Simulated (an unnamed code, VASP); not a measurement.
Pb in VASP and in the unnamed code

```
Pb
1.0
     0.00000    2.46740    2.46740
     2.46740    0.00000    2.46740
     2.46740    2.46740    0.00000
Pb
1
Direct
  0.00000 0.00000 0.00000
```

Alike in both runs: functional PBEsol; k mesh 14 × 14 × 14; occupations gaussian, width 0.1 eV; no spin polarisation.

The unnamed code relaxed the structure, and its values are those at the end. VASP's run is a single point on that final structure, the one shown.

|  | VASP | unnamed code |
| --- | --- | --- |
| version | VASP 6.6.1 | unnamed code |
| potentials or method | VASP PAW PBE potentials, release 64 (Pb_d) | scalar-relativistic, plane waves, PAW |
| plane-wave cutoff (eV) | 500 | 420 |
| valence electrons in the cell | 14 | 14 |

|  | VASP | unnamed code | unnamed code less VASP |
| --- | --- | --- | --- |
| gap on the k mesh at the Fermi level (eV) | none | none | - |
| pressure (GPa) | -0.1 | 0.0 | +0.08 |

VASP's potentials were made for PBE, not for PBEsol. A gap of «none» marks a metal or a gap that the smearing closes. The functional is the same, so the differences come from potentials, cutoffs and numerics.

Neither program's run includes spin-orbit coupling.

Run times:

- unnamed code: 16 s of wall time on 1 thread of an Arm Neoverse N1, started by `dft run input.yaml --threads 1 --pin off --max-ram 3072MiB --backend cpu --events-out ev --progress --plain --runs-dir out`.

Each time is that of a single run on a host shared with other jobs, which can slow it. The unnamed code's time covers its whole relaxation, of 4 steps. The unnamed code was a development build. These times show the scale of the cost.
